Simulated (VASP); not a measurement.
# WS2 in VASP: single point with PBEsol

Aim: the single point of WS2 with PBEsol.

Everything below comes from runs of VASP 6.6.1. Logs are shortened: lines on timing, memory, paths and dates and some standing lists are left out, and cuts for length are marked.

## 1. The cell of the first run

The cell holds a slab with vacuum, 3 atoms: a = 3.184 Å, b = 3.184 Å, c = 16.951 Å, α = 90.00°, β = 90.00°, γ = 120.00°.

## 2. Single point, PBEsol

Contents of INCAR:

```
SYSTEM = WS2
  ALGO = Normal
  EDIFF = 1E-6
  ENCUT = 500
  GGA = PS
  GGA_COMPAT = .False.
  ISIF = 2
  ISMEAR = 1
  LASPH = .True.
  LCHARG = .False.
  LREAL = .False.
  LWAVE = .False.
  NBANDS = 20
  NELM = 120
  PREC = Accurate
  SIGMA = 0.1
```

Contents of KPOINTS:

```
k-points
0
Gamma
  10 10 2
  0 0 0
```

Contents of POSCAR:

```
WS2
1.0
    3.1835160000      0.0000000000      0.0000000000
   -1.5917580000      2.7570057294      0.0000000000
    0.0000000000      0.0000000000     16.9505780000
W S
1 2
Direct
    0.3333330000      0.6666670000      0.0000000000
    0.6666670000      0.3333330000      0.9079990000
    0.6666670000      0.3333330000      0.0920010000
```

Potentials or basis: VASP PAW PBE potentials, release 64 (W_sv, S).

Launch:

```bash
> cat potpaw_PBE.64/W_sv/POTCAR potpaw_PBE.64/S/POTCAR > POTCAR
> mpirun -np 1 vasp_std > vasp.out
```

OUTCAR:

```text
SYSTEM = WS2
   EDIFF = 1E-6
   ENCUT = 500
   GGA = PS
   ISIF = 2
   ISMEAR = 1
   LASPH = .True.
   LREAL = .False.
   NELM = 120
   PREC = Accurate

 ion  position               nearest neighbor table
   1  0.333  0.667  0.000-   2 2.41   3 2.41   2 2.41   3 2.41   2 2.41   3 2.41
   2  0.667  0.333  0.908-   1 2.41   1 2.41   1 2.41
   3  0.667  0.333  0.092-   1 2.41   1 2.41   1 2.41

  LATTYP: Found a hexagonal cell.
 ALAT       =     3.1835160000
 C/A-ratio  =     5.3244833700

  Lattice vectors:

 A1 = (   3.1835160000,   0.0000000000,   0.0000000000)
 A2 = (  -1.5917580000,   2.7570057294,   0.0000000000)
 A3 = (   0.0000000000,   0.0000000000,  16.9505780000)

Analysis of symmetry for initial positions (statically):
=====================================================================
 Subroutine PRICEL returns:
 Original cell was already a primitive cell.

 Routine SETGRP: Setting up the symmetry group for a
 hexagonal supercell.

 Subroutine GETGRP returns: Found 12 space group operations
 (whereof 12 operations were pure point group operations)
 out of a pool of 24 trial point group operations.

The static configuration has the point symmetry D_3h.

Analysis of symmetry for dynamics (positions and initial velocities):
=====================================================================
 Subroutine PRICEL returns:
 Original cell was already a primitive cell.

 Routine SETGRP: Setting up the symmetry group for a
 hexagonal supercell.

 Subroutine GETGRP returns: Found 12 space group operations
 (whereof 12 operations were pure point group operations)
 out of a pool of 24 trial point group operations.

The dynamic configuration has the point symmetry D_3h.

 Subroutine INISYM returns: Found 12 space group operations
 (whereof 12 operations are pure point group operations),
 and found     1 'primitive' translations

----------------------------------------------------------------------------------------

                                     Primitive cell

  volume of cell :     148.7747

  direct lattice vectors                    reciprocal lattice vectors
     3.183516000  0.000000000  0.000000000     0.314118101  0.181356170  0.000000000
    -1.591758000  2.757005729  0.000000000     0.000000000  0.362712340  0.000000000
     0.000000000  0.000000000 16.950578000     0.000000000  0.000000000  0.058995038

  length of vectors
     3.183516000  3.183516000 16.950578000     0.362712340  0.362712340  0.058995038
[... 82 lines left out ...]
   NELM   =    120;   NELMIN=  2; NELMDL= -5     # of ELM steps
   EDIFF  = 0.1E-05   stopping-criterion for ELM
   LREAL  =      F    real-space projection
   EDIFFG = 0.1E-04   stopping-criterion for IOM
   NSW    =      0    number of steps for IOM
   IBRION =     -1    ionic relax: 0-MD 1-quasi-New 2-CG
   NFREE  =      0    steps in history (QN), initial steepest desc. (CG)
   ISIF   =      2    stress and relaxation
   ISYM   =      2    0-nonsym 1-usesym 2-fastsym
   POTIM  = 0.5000    time-step for ionic-motion
   TEBEG  =    0.0;   TEEND  =   0.0 temperature during run
   PSTRESS=    0.0 pullay stress
   NELECT =      26.0000    total number of electrons
   NUPDOWN=      -1.0000    fix difference up-down
   EMIN   =  10.00;   EMAX   =-10.00  energy-range for DOS
   EFERMI =   0.00;   METHOD = LEGACY
   ISMEAR =     1;   SIGMA  =   0.10  broadening in eV -4-tet -1-fermi 0-gaus
   EFERMI_NEDOS =   21; number of points for ismear=-14 and -15
   IALGO  =     38    algorithm
   IMIX   =      4    mixing-type and parameters
     AMIX     =   0.40;   BMIX     =  1.00
     AMIX_MAG =   1.60;   BMIX_MAG =  1.00
  volume/ion in A,a.u.               =      49.59       334.66
  Fermi-wavevector in a.u.,A,eV,Ry     =   0.915285  1.729637 11.398228  0.837746
  Thomas-Fermi vector in A             =   2.040009
   LORBIT       =      0    0 simple, 1 ext, 2 COOP (PROOUT), +10 PAW based schemes
   GGA     = PS    functional components
   LHFCALC =     F    Hartree Fock is set to
   AEXX    =    0.0000 exact exchange contribution
   IVDW    =     0    specifies the selected vdW correction
   LEPSILON=     F    determine dielectric tensor
   LRPA    =     F    only Hartree local field effects (RPA)
 non-spin polarized calculation
 Methfessel and Paxton  Order N= 1 SIGMA  =   0.10
  energy-cutoff  :      500.00
  volume of cell :      148.77
 maximum number of plane-waves:      3804
 NGX is ok and might be reduce to    24

 number of electron      25.9999999 magnetization

 Free energy of the ion-electron system (eV)
  ---------------------------------------------------
  ext. energy  EPLUGINS =         0.00000000
  ---------------------------------------------------
  free energy    TOTEN  =       -25.23496636 eV

  energy without entropy =      -25.23585113  energy(sigma->0) =      -25.23526129

 E-fermi :  -1.2545     XC(G=0):  -4.5506

 val. band max:       -1.2790171141   @ k =   0.0000   0.0000   0.5000
 cond. band min:       0.7159476802   @ k =   0.3000   0.3000   0.5000
 fundamental gap:      1.9949647943
 Fermi energy:        -1.2544929373

 k-point     1 :       0.0000    0.0000    0.0000
  band No.  band energies     occupation
      1     -75.2308      2.00000
      2     -39.4773      2.00000
      3     -39.3233      2.00000
      4     -39.3233      2.00000
      5     -16.0299      2.00000
      6     -14.3465      2.00000
[... 541 lines left out ...]
     19       6.8918      0.00000
     20       6.9580      0.00000

 [... further k-points ...]

------------------------ aborting loop because EDIFF is reached ----------------------------------------

  FORCE on cell =-STRESS in cart. coord.  units (eV):
  Direction    XX          YY          ZZ          XY          YZ          ZX
  --------------------------------------------------------------------------------------
  -------------------------------------------------------------------------------------
  Total       -1.2665323     -1.2665323     -0.3738554      0.0000000      0.0000000      0.0000000
  in kB      -13.6394748    -13.6394748     -4.0261039      0.0000000      0.0000000      0.0000000
  external PRESSURE =     -10.4350178 kB  Pullay stress =       0.0000000 kB

 VOLUME and BASIS-vectors are now :
 -----------------------------------------------------------------------------
  energy-cutoff  :      500.00
  volume of cell :      148.77
      direct lattice vectors                 reciprocal lattice vectors
     3.183516000  0.000000000  0.000000000     0.314118101  0.181356170  0.000000000
    -1.591758000  2.757005729  0.000000000     0.000000000  0.362712340  0.000000000
     0.000000000  0.000000000 16.950578000     0.000000000  0.000000000  0.058995038

 POSITION                                       TOTAL-FORCE (eV/Angst)
 -----------------------------------------------------------------------------------
     -0.00000      1.83800      0.00000         0.000000     -0.000000      0.000000
      1.59176      0.91900     15.39111        -0.000000      0.000000      0.109787
      1.59176      0.91900      1.55947        -0.000000      0.000000     -0.109787
 -----------------------------------------------------------------------------------
    total drift:                                0.000154     -0.000089      0.000000

  FREE ENERGIE OF THE ION-ELECTRON SYSTEM (eV)
  ---------------------------------------------------
  free  energy   TOTEN  =       -25.2349663601 eV

  energy  without entropy=      -25.2358511349  energy(sigma->0) =      -25.23526129
```

Wall time 3 min (1 thread of Intel Xeon (Emerald Rapids), shared host); peak memory 0.27 GiB.

Results:

```
Free energy            : -25.2350 eV
Largest force          : 0.110 eV/Å
Band gap on the k mesh : 1.99 eV (least direct gap 2.15 eV)
```

Forces in eV/Å, atoms in the order of the input:
```
W    0.000  0.000  0.000
S    0.000  0.000  0.110
S    0.000  0.000 -0.110
```

Levels at points of the mesh, in eV from the valence-band top:
```
           k point  band 11  band 12  band 13  band 14  band 15  band 16
(0.00, 0.00, 0.00)    -1.64    -1.64     0.00     2.90     2.90     3.10
(0.50, 0.00, 0.00)    -2.08    -1.27    -0.92     2.85     3.31     4.06
(0.00, 0.00, 0.50)    -1.64    -1.64     0.00     2.90     2.90     3.10
(0.50, 0.00, 0.50)    -2.08    -1.27    -0.92     2.85     3.31     4.06
```

Caveat: there is no dipole correction, which matters where the two faces differ; the PAW data sets were made with another functional, which shifts forces and pressure a little; spin-orbit coupling is left out, which moves the levels of the heavy elements.
